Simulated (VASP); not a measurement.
Runs of VASP 6.6.1 on MnS. The structure is that of space group Fm-3m (No. 225), or close to it. The cells are those of the table. 

```csv
task,level,potentials or basis,cell,k mesh,cutoff (eV),smearing,ions in elastic constants,gap on the mesh (eV),pressure (GPa),moment (μB)
single point,RPBE+D3(BJ),"VASP PAW PBE potentials, release 64 (Mn_pv, S)","a = 3.548 Å, angles 60.0°, 2 atoms",9 × 9 × 9,520,fermi-dirac 0.05 eV,-,none,0.0,4.43
single point,PBE,"VASP PAW PBE potentials, release 64 (Mn_pv, S)","a = 3.683 Å, angles 60.0°, 2 atoms",9 × 9 × 9,520,gaussian 0.025 eV,-,none,(a),4.72
single point,PBEsol+D3(BJ),"VASP PAW PBE potentials, release 64 (Mn_pv, S)","a = 3.546 Å, angles 60.0°, 2 atoms",9 × 9 × 9,520,fermi-dirac 0.05 eV,-,none,0.2,4.29
elastic constants,LDA,"VASP PAW LDA potentials, release 64 (Mn_pv, S)","a = 3.683 Å, angles 60.0°, 2 atoms",7 × 7 × 7,600,fermi-dirac 0.05 eV,relaxed,-,-,4.54
single point,LDA,"VASP PAW LDA potentials, release 64 (Mn_pv, S)","a = 3.732 Å, angles 60.0°, 2 atoms",9 × 9 × 9,520,fermi-dirac 0.05 eV,-,none,-13.2,4.62
single point,LDA,"VASP PAW LDA potentials, release 64 (Mn_pv, S)","a = 3.634 Å, angles 60.0°, 2 atoms",9 × 9 × 9,520,fermi-dirac 0.05 eV,-,none,-11.6,(b)
relaxation of cell and atoms,PBEsol+D4,"VASP PAW PBE potentials, release 64 (Mn_pv, S)","relaxed from a = 3.683 Å, angles 60.0°, 2 atoms",9 × 9 × 9,600,fermi-dirac 0.05 eV,-,none,-0.1,3.94
single point,r2SCAN+D4,"VASP PAW PBE potentials, release 64 (Mn_pv, S)","a = 3.756 Å, angles 60.0°, 2 atoms",9 × 9 × 9,520,fermi-dirac 0.05 eV,-,0.32,-5.0,5.00
```

Alike in all rows: spin collinear, ferromagnetic start.

Question: Fill in the values left out.

Answer: (a) -2.9; (b) 4.34.

Caveats: a cell with one magnetic atom can't hold antiferromagnetic order, which such compounds often take; semilocal functionals often make such compounds metallic where correlation or magnetic order opens a gap, which also shifts bond lengths (at least some runs); the PAW data sets were made with another functional, which shifts forces and pressure a little (at least some runs); the cell stands under tension (at least some runs); the dispersion term is far too large for a dense solid, which distorts pressure and volume (at least some runs); the cell is under stress, which shifts elastic constants (at least some runs).

A k mesh can miss the band edges.

A gap of «none» marks levels without a gap at the run's occupations.

Wall times with 2 atoms in the input: PBEsol+D3(BJ) single point, 23 s; RPBE+D3(BJ) single point, 24 s; LDA single point (2 runs), 61 to 74 s each; PBE single point, 84 s; r2SCAN+D4 single point, 2.2 min; PBEsol+D4 cell relaxation, 2.4 min; LDA elastic-constant run, 9.5 min. They ran on one MPI rank of various AMD EPYC and Intel Xeon processors. Launch command: `mpirun -np 1 vasp_std > vasp.out`. The times give a sense of scale, and aren't a controlled comparison. The hosts were shared, so the times are rough.
